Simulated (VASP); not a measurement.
Wanted: the native input for a VASP 6.6.1 run.

| Property | Result |
| --- | --- |
| Task | relaxation of cell and atoms |
| Functional | PBE |
| Potentials or basis | VASP PAW PBE potentials, release 64 (Be, Zn, Te) |
| Cutoff | 600 eV |
| k mesh | 6 × 6 × 2 |
| Occupations | gaussian, width 0.02 eV |
| Spin | no spin polarisation |
| Dipole correction | no |
| Further INCAR settings | ALGO = Normal; EDIFF = 1e-06; IBRION = 2; EDIFFG = -0.01; NSW = 100; ISIF = 3 |

The structure of BeZn2Te3 lies in POSCAR:

```
BeZn2Te3
1.0
    4.2410129888      0.0000000000      0.0000000000
   -2.1205064944      3.6728249861      0.0000000000
    0.0000000000      0.0000000000     20.9947218784
Be Zn Te
2 4 6
Direct
    0.3333333333      0.6666666667      0.0019471752
    0.6666666667      0.3333333333      0.5019471752
    0.3333333333      0.6666666667      0.3389763874
    0.3333333333      0.6666666667      0.6658256225
    0.6666666667      0.3333333333      0.1658256225
    0.6666666667      0.3333333333      0.8389763874
    0.3333333333      0.6666666667      0.1193013198
    0.3333333333      0.6666666667      0.4663443584
    0.3333333333      0.6666666667      0.7926051267
    0.6666666667      0.3333333333      0.2926051267
    0.6666666667      0.3333333333      0.6193013198
    0.6666666667      0.3333333333      0.9663443584
```

One way to write it, as run:

INCAR

```
PREC = Accurate ; ENCUT = 600
EDIFF = 1E-6 ; ISMEAR = 0
SIGMA = 0.02 ; LREAL = F
LASPH = T ; NELM = 60
ALGO = Normal ; ISIF = 3
LWAVE = F ; LCHARG = F
GGA = PE ; IBRION = 2
NSW = 100 ; EDIFFG = -0.01
```

KPOINTS

```
Automatic mesh
0
Gamma
  6 6 2
```

Potentials or basis: VASP PAW PBE potentials, release 64 (Be, Zn, Te).

Launch:

```bash
$ cat potpaw_PBE.64/Be/POTCAR potpaw_PBE.64/Zn/POTCAR potpaw_PBE.64/Te/POTCAR > POTCAR
$ mpirun -np 1 vasp_std > vasp.out
```

Results of the run:

```yaml
Relaxed_volume: 27.26 Å³/atom
Relaxed_cell: a = 4.240 Å, b = 4.240 Å, c = 21.010 Å, α = 90.00°, β = 90.00°, γ = 120.00°
Space_group_after_relaxing_to_0.1_Å: P6_3mc (No. 186)
Energy_gained_by_relaxing: 0.0 meV/atom
Ionic_steps: 4
Pressure_after_relaxing: 0.0 GPa
Largest_force_after_relaxing: 0.008 eV/Å
Band_gap_on_the_k_mesh: 1.57 eV
```

Caveat: spin-orbit coupling is left out, which moves the levels of the heavy elements.

Run time: 24 min on 1 thread of Oxide Virtual Turin-like Processor, on a shared host, peak memory 0.65 GiB.
